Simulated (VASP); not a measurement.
# In (Fmmm) in VASP: further runs, part 2 of 2

VASP 6.6.1. Earlier steps stand in the parts before.

## (4) Single point, PBE (engineering shear strain xy -0.0800, normal strain along z -0.0233)

INCAR reads:

```
SYSTEM = In
ALGO     = Fast           ! electronic algorithm
EDIFF    = 1E-7           ! SCF threshold, eV
ENCUT    = 520            ! plane-wave cutoff, eV
GGA      = PE             ! functional
ISIF     = 2              ! what is computed and relaxed
ISMEAR   = 0              ! smearing method
LASPH    = .True.         ! aspherical terms in the spheres
LCHARG   = .False.        ! write CHGCAR
LREAL    = .False.        ! projectors in reciprocal space
LWAVE    = .False.        ! write WAVECAR
NBANDS   = 12             ! bands
NELM     = 100            ! most SCF steps
PREC     = Accurate       ! precision mode
SIGMA    = 0.15           ! smearing width, eV
```

KPOINTS reads:

```
k-points
0
Gamma
  18 18 18
  0 0 0
```

POSCAR reads:

```
In
1.0
   -1.7629112478      1.7629112478      2.3363574396
    1.7629112478     -1.7629112478      2.3363574396
    1.6273026902      1.6273026902     -2.3363574396
In
1
Direct
    0.0000000000      0.0000000000      0.0000000000
```

Potentials or basis: VASP PAW PBE potentials, release 64 (In_d).

Command:

```bash
$ cat potpaw_PBE.64/In_d/POTCAR > POTCAR
$ mpirun -np 1 vasp_std > vasp.out
```

OUTCAR:

```text
SYSTEM = In
   EDIFF = 1E-7
   ENCUT = 520
   GGA = PE
   ISIF = 2
   ISMEAR = 0
   LASPH = .True.
   LREAL = .False.
   NELM = 100
   PREC = Accurate

 ion  position               nearest neighbor table
   1  0.000  0.000  0.000-

  LATTYP: Found a face centered orthorhombic cell.
 ALAT       =     4.6027070691
 B/A-ratio  =     1.0152101381
 C/A-ratio  =     1.0833333334

  Lattice vectors:

 A1 = (  -1.7629112478,   1.7629112478,  -2.3363574396)
 A2 = (  -0.1356085576,   3.3902139380,   0.0000000000)
 A3 = (   1.6273026902,   1.6273026902,  -2.3363574396)

Analysis of symmetry for initial positions (statically):
=====================================================================
 Subroutine PRICEL returns:
 Original cell was already a primitive cell.

 Routine SETGRP: Setting up the symmetry group for a
 face centered orthorhombic supercell.

 Subroutine GETGRP returns: Found  8 space group operations
 (whereof  8 operations were pure point group operations)
 out of a pool of  8 trial point group operations.

The static configuration has the point symmetry D_2h.

Analysis of symmetry for dynamics (positions and initial velocities):
=====================================================================
 Subroutine PRICEL returns:
 Original cell was already a primitive cell.

 Routine SETGRP: Setting up the symmetry group for a
 face centered orthorhombic supercell.

 Subroutine GETGRP returns: Found  8 space group operations
 (whereof  8 operations were pure point group operations)
 out of a pool of  8 trial point group operations.

The dynamic configuration has the point symmetry D_2h.

 Subroutine INISYM returns: Found  8 space group operations
 (whereof  8 operations are pure point group operations),
 and found     1 'primitive' translations

[... 109 lines left out ...]
   IALGO  =     68    algorithm
   IMIX   =      4    mixing-type and parameters
     AMIX     =   0.40;   BMIX     =  1.00
     AMIX_MAG =   1.60;   BMIX_MAG =  1.00
  volume/ion in A,a.u.               =      26.81       180.92
  Fermi-wavevector in a.u.,A,eV,Ry     =   1.286145  2.430462 22.506334  1.654169
  Thomas-Fermi vector in A             =   2.418237
   LORBIT       =      0    0 simple, 1 ext, 2 COOP (PROOUT), +10 PAW based schemes
   GGA     = PE    functional components
   LHFCALC =     F    Hartree Fock is set to
   AEXX    =    0.0000 exact exchange contribution
   IVDW    =     0    specifies the selected vdW correction
   LEPSILON=     F    determine dielectric tensor
   LRPA    =     F    only Hartree local field effects (RPA)
 non-spin polarized calculation
 RMM-DIIS sequential band-by-band and
 Gauss-broadening in eV      SIGMA  =   0.15
  energy-cutoff  :      520.00
  volume of cell :       26.81
 maximum number of plane-waves:       741
 NGX is ok and might be reduce to    28

 number of electron      13.0000002 magnetization

 Free energy of the ion-electron system (eV)
  ---------------------------------------------------
  ext. energy  EPLUGINS =         0.00000000
  ---------------------------------------------------
  free energy    TOTEN  =        -2.55969992 eV

  energy without entropy =       -2.55415675  energy(sigma->0) =       -2.55692834

 E-fermi :   7.2401     XC(G=0): -10.1374

 val. band max:        7.2381397754   @ k =   0.4444   0.2778   0.1111
 cond. band min:       7.2403979874   @ k =   0.5000   0.1111   0.1111
 fundamental gap:      0.0022582120
 Fermi energy:         7.2401015535

 k-point     1 :       0.0000    0.0000    0.0000
  band No.  band energies     occupation
      1      -7.4284      2.00000
      2      -7.3402      2.00000
      3      -7.3230      2.00000
      4      -7.2561      2.00000
      5      -7.1578      2.00000
      6      -2.1292      2.00000
      7      17.5503      0.00000
      8      17.5915      0.00000
      9      17.7296      0.00000
     10      18.7738      0.00000
     11      20.9975      0.00000
     12      21.1430      0.00000
[... 331 lines left out ...]
 k-point    24 :      -0.2222    0.0556    0.0000
  band No.  band energies     occupation
      1      -7.4186      2.00000
      2      -7.3305      2.00000
      3      -7.2808      2.00000
      4      -7.2323      2.00000
      5      -7.1475      2.00000
      6      -1.2007      2.00000
      7      11.9960      0.00000
      8      16.0220      0.00000
      9      16.3727      0.00000
     10      18.2487      0.00000
     11      19.4566      0.00000
     12      22.3075      0.00000

 [... further k-points ...]
[... 5 lines left out ...]
  --------------------------------------------------------------------------------------
  -------------------------------------------------------------------------------------
  Total        0.1398306      0.1398306      0.1683705     -0.0113394      0.0000000      0.0000000
  in kB        8.3563163      8.3563163     10.0618640     -0.6776468      0.0000000      0.0000000
  external PRESSURE =       8.9248322 kB  Pullay stress =       0.0000000 kB

 VOLUME and BASIS-vectors are now :
 -----------------------------------------------------------------------------
  energy-cutoff  :      520.00
  volume of cell :       26.81
      direct lattice vectors                 reciprocal lattice vectors
    -1.762911248  1.762911248  2.336357440     0.011817574  0.295439339  0.214008350
     1.762911248 -1.762911248  2.336357440     0.295439339  0.011817574  0.214008350
     1.627302690  1.627302690 -2.336357440     0.307256912  0.307256912  0.000000000

 POSITION                                       TOTAL-FORCE (eV/Angst)
 -----------------------------------------------------------------------------------
      0.00000      0.00000      0.00000         0.000000     -0.000000      0.000000
 -----------------------------------------------------------------------------------
    total drift:                                0.000000     -0.000000     -0.000000

  FREE ENERGIE OF THE ION-ELECTRON SYSTEM (eV)
  ---------------------------------------------------
  free  energy   TOTEN  =        -2.5596999220 eV

  energy  without entropy=       -2.5541567524  energy(sigma->0) =       -2.55692834
```

OSZICAR:

```text
N       E                     dE             d eps       ncg     rms          rms(c)
DAV:   1     0.783560145281E+02    0.78356E+02   -0.62588E+03 21020   0.135E+03
DAV:   2     0.122133947950E+01   -0.77135E+02   -0.75229E+02 21824   0.291E+02
DAV:   3    -0.249666613003E+01   -0.37180E+01   -0.37076E+01 24660   0.642E+01
DAV:   4    -0.258182357776E+01   -0.85157E-01   -0.85131E-01 26504   0.974E+00
DAV:   5    -0.258553056945E+01   -0.37070E-02   -0.37068E-02 28676   0.178E+00    0.218E+00
RMM:   6    -0.256385369451E+01    0.21677E-01   -0.28315E-02 25499   0.264E+00    0.116E+00
RMM:   7    -0.255975315876E+01    0.41005E-02   -0.11461E-02 24538   0.139E+00    0.249E-01
RMM:   8    -0.255962232777E+01    0.13083E-03   -0.16554E-03 27464   0.645E-01    0.539E-02
RMM:   9    -0.255968627986E+01   -0.63952E-04   -0.56017E-04 31679   0.259E-01    0.531E-02
RMM:  10    -0.255969351268E+01   -0.72328E-05   -0.16426E-04 28671   0.231E-01    0.677E-03
RMM:  11    -0.255969909313E+01   -0.55805E-05   -0.74650E-05 34410   0.920E-02    0.136E-02
RMM:  12    -0.255970073156E+01   -0.16384E-05   -0.12749E-05 30953   0.425E-02    0.354E-02
RMM:  13    -0.255970000806E+01    0.72350E-06   -0.39531E-06 26556   0.321E-02    0.154E-02
RMM:  14    -0.255969991725E+01    0.90807E-07   -0.21228E-06 29401   0.143E-02    0.237E-03
RMM:  15    -0.255969992202E+01   -0.47678E-08   -0.24806E-07 18007   0.556E-03
   1 F= -.25596999E+01 E0= -.25569283E+01  d E =-.554317E-02
```

stdout:

```text
POSCAR found type information on POSCAR In
 POSCAR found :  1 types and       1 ions
 scaLAPACK will be used
 LDA part: xc-table for (Slater+PW92), standard interpolation
 POSCAR, INCAR and KPOINTS ok, starting setup
 FFT: planning ... GRIDC
 FFT: planning ... GRID_SOFT
 FFT: planning ... GRID
 WAVECAR not read
 entering main loop
WARNING in EDDRMM: call to ZHEGV failed, returncode =   6  3     11
WARNING in EDDRMM: call to ZHEGV failed, returncode =   8  4     12
WARNING in EDDRMM: call to ZHEGV failed, returncode =   8  4     11
WARNING in EDDRMM: call to ZHEGV failed, returncode =   8  4     11
WARNING in EDDRMM: call to ZHEGV failed, returncode =   6  3     10
WARNING in EDDRMM: call to ZHEGV failed, returncode =   6  3     11
WARNING in EDDRMM: call to ZHEGV failed, returncode =   8  4     10
WARNING in EDDRMM: call to ZHEGV failed, returncode =   8  4     11
WARNING in EDDRMM: call to ZHEGV failed, returncode =   8  4     10
WARNING in EDDRMM: call to ZHEGV failed, returncode =   8  4     10
[... 10 lines left out ...]
WARNING in EDDRMM: call to ZHEGV failed, returncode =   8  4     11
WARNING in EDDRMM: call to ZHEGV failed, returncode =   8  4     11
WARNING in EDDRMM: call to ZHEGV failed, returncode =   8  4     12
WARNING in EDDRMM: call to ZHEGV failed, returncode =   8  4     11
WARNING in EDDRMM: call to ZHEGV failed, returncode =   6  3     11
WARNING in EDDRMM: call to ZHEGV failed, returncode =   6  3     11
WARNING in EDDRMM: call to ZHEGV failed, returncode =   8  4     11
WARNING in EDDRMM: call to ZHEGV failed, returncode =   6  3     12
WARNING in EDDRMM: call to ZHEGV failed, returncode =   8  4     11
WARNING in EDDRMM: call to ZHEGV failed, returncode =   8  4     12
```

Wall time 5.2 min (1 thread of Oxide Virtual Turin-like, shared host); peak memory 0.33 GiB.

What came out:

| Quantity | Value |
| --- | --- |
| Free energy | -2.5597 eV |
| Pressure | 0.9 GPa |
| Band gap on the k mesh | zero (an odd number of electrons rules out a gap without spin polarisation) |

Levels at points of the mesh, in eV from the Fermi level:
```csv
k point,band 4,band 5,band 6,band 7,band 8,band 9
"(0.00, 0.00, 0.00)",-14.50,-14.40,-9.37,10.31,10.35,10.49
"(0.50, 0.00, 0.00)",-14.32,-14.28,-4.29,-3.26,7.41,8.96
"(0.50, 0.50, 0.00)",-14.28,-14.27,-2.94,-2.57,4.63,4.71
"(0.00, 0.00, 0.50)",-14.29,-14.22,-1.80,-1.58,3.40,3.79
"(0.50, 0.50, 0.50)",-14.30,-14.21,-1.96,-1.83,3.58,4.04
```

Caveat: the cell differs from its parent crystal (engineering shear strain xy -0.0800, normal strain along z -0.0233); spin-orbit coupling is left out, which moves the levels of the heavy elements.

## (5) The runs side by side

| cell | further INCAR settings | gap on the mesh (eV) | pressure (GPa) |
| --- | --- | --- | --- |
| a = 3.294, b = 3.294, c = 3.247 Å, angles 117.6, 117.6, 95.0°, 1 atom | ALGO = Fast; EDIFF = 1e-06; NBANDS = 12 | none | 3.0 |
| a = 3.332, b = 3.332, c = 3.285 Å, angles 118.4, 118.4, 93.6°, 1 atom | ALGO = Fast; EDIFF = 1e-07; NBANDS = 12 | none | 1.8 |
| a = 3.417, b = 3.417, c = 3.279 Å, angles 119.2, 119.2, 93.7°, 1 atom | ALGO = Fast; EDIFF = 1e-07; NBANDS = 12 | none | 0.9 |

Alike in all rows: task single point; level PBE; potentials or basis VASP PAW PBE potentials, release 64 (In_d); no spin polarisation; k mesh 18 × 18 × 18; cutoff (eV) 520; smearing gaussian 0.15 eV.

Caveats: spin-orbit coupling is left out, which moves the levels of the heavy elements; the cell stands under pressure (at least some runs).

Total energies depend on the potentials used, so only differences within one code and one set of settings carry meaning.
